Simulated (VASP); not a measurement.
Input of a VASP 6.6.1 run:

POSCAR

```
MoS2
1.0
    3.1724071981      0.0000000000      0.0000000000
   -1.5862035991      2.7473852247      0.0000000000
    0.0000000000      0.0000000000     43.3800358432
Mo S
2 4
Direct
    0.3333333333      0.6666666667      0.2508844385
    0.6666666667      0.3333333333      0.3945737650
    0.6666666667      0.3333333333      0.2867569970
    0.6666666667      0.3333333333      0.2150308747
    0.3333333333      0.6666666667      0.4304273288
    0.3333333333      0.6666666667      0.3587012064
```

The input INCAR.step1:

```
SYSTEM = MoS2
ALGO = Normal
DIPOL = 0.5 0.5 0.323
EDIFF = 1E-5
ENCUT = 440
GGA = PE
GGA_COMPAT = .False.
IDIPOL = 3
ISMEAR = 0
LASPH = .True.
LCHARG = .False.
LDIPOL = .True.
LREAL = .False.
LWAVE = .True.
NBANDS = 35
NELM = 120
NELMDL = -8
PREC = Accurate
SIGMA = 0.01
```

File INCAR.step2:

```
SYSTEM = MoS2
ALGO = Normal
DIPOL = 0.5 0.5 0.323
EDIFF = 1E-6
ENCUT = 440
GGA_COMPAT = .False.
IDIPOL = 3
ISIF = 2
ISMEAR = 0
ISTART = 1
LASPH = .True.
LCHARG = .False.
LDIPOL = .True.
LMIXTAU = .True.
LREAL = .False.
LWAVE = .False.
METAGGA = R2SCAN
NBANDS = 35
NELM = 120
PREC = Accurate
SIGMA = 0.01
```

File KPOINTS:

```
k-points
0
Gamma
  6 6 1
  0 0 0
```

Potentials or basis: VASP PAW PBE potentials, release 64 (Mo_sv, S).

Launch:

```bash
$ cat potpaw_PBE.64/Mo_sv/POTCAR potpaw_PBE.64/S/POTCAR > POTCAR
$ cp INCAR.step1 INCAR
$ mpirun -np 1 vasp_std > vasp.out
$ cp INCAR.step2 INCAR
$ mpirun -np 1 vasp_std > vasp.out
```

**Question.** What does it give for the band gap on the k mesh?

**Answer.** 1.33 eV (least direct gap 1.78 eV).

**Question.** Predict the largest force.

**Answer.** 0.042 eV/Å.

Forces in eV/Å, atoms in the order of the input:
```
Mo   0.000  0.000 -0.016
Mo   0.000  0.000  0.016
S    0.000  0.000 -0.042
S    0.000  0.000 -0.019
S    0.000  0.000  0.019
S    0.000  0.000  0.042
```

Caveat: the PAW data sets were made with another functional, which shifts forces and pressure a little.

Run time: the r2SCAN single point behind this (6 atoms in its input) took 19 min (wall time) on one MPI rank of AMD EPYC 7R13. The host was shared with other jobs.
